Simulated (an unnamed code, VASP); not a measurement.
## BeS in VASP and in the unnamed code

```
Be S
1.0
     6.17527    0.00000    0.00000
     0.00000    3.49677    0.00000
     0.00000    0.00000    5.95959
Be S
4 4
Direct
  0.85317 0.75000 0.40962
  0.64683 0.25000 0.90962
  0.35317 0.75000 0.09038
  0.14683 0.25000 0.59038
  0.79817 0.25000 0.59669
  0.70183 0.75000 0.09669
  0.29817 0.25000 0.90331
  0.20183 0.75000 0.40331
```

Alike in both runs: functional PBE; k mesh 4 × 6 × 4; occupations gaussian, width 0.1 eV; no spin polarisation.

The unnamed code relaxed the structure, and its values are those at the end. VASP's run is a single point on that final structure, the one shown.

|  | VASP | unnamed code |
| --- | --- | --- |
| version | VASP 6.6.1 | unnamed code |
| potentials or method | VASP PAW PBE potentials, release 64 (Be, S) | scalar-relativistic, plane waves, PAW |
| plane-wave cutoff (eV) | 520 | 420 |
| valence electrons in the cell | 32 | 32 |

```csv
,VASP,unnamed code,unnamed code less VASP
gap on the k mesh at the Fermi level (eV),4.09,4.09,-0.005
least direct gap on the mesh (eV),4.21,4.20,-0.006
pressure (GPa),0.1,0.1,0.00
rms of the force components (eV/Å),0.003,0.004,+0.0012
```

With one functional, cell and mesh, what is left measures potentials, basis and numerics.

How long it took:

- unnamed code: 38 s of wall time on 1 thread of an Arm Neoverse V1, started by `dft run input.yaml --threads 1 --pin off --max-ram 2560MiB --backend cpu --events-out ev --progress --plain --runs-dir out`.

Each run was timed once on a host shared with other jobs, which can slow it. The unnamed code's time covers its whole relaxation, of 7 steps. The unnamed code was a development build.
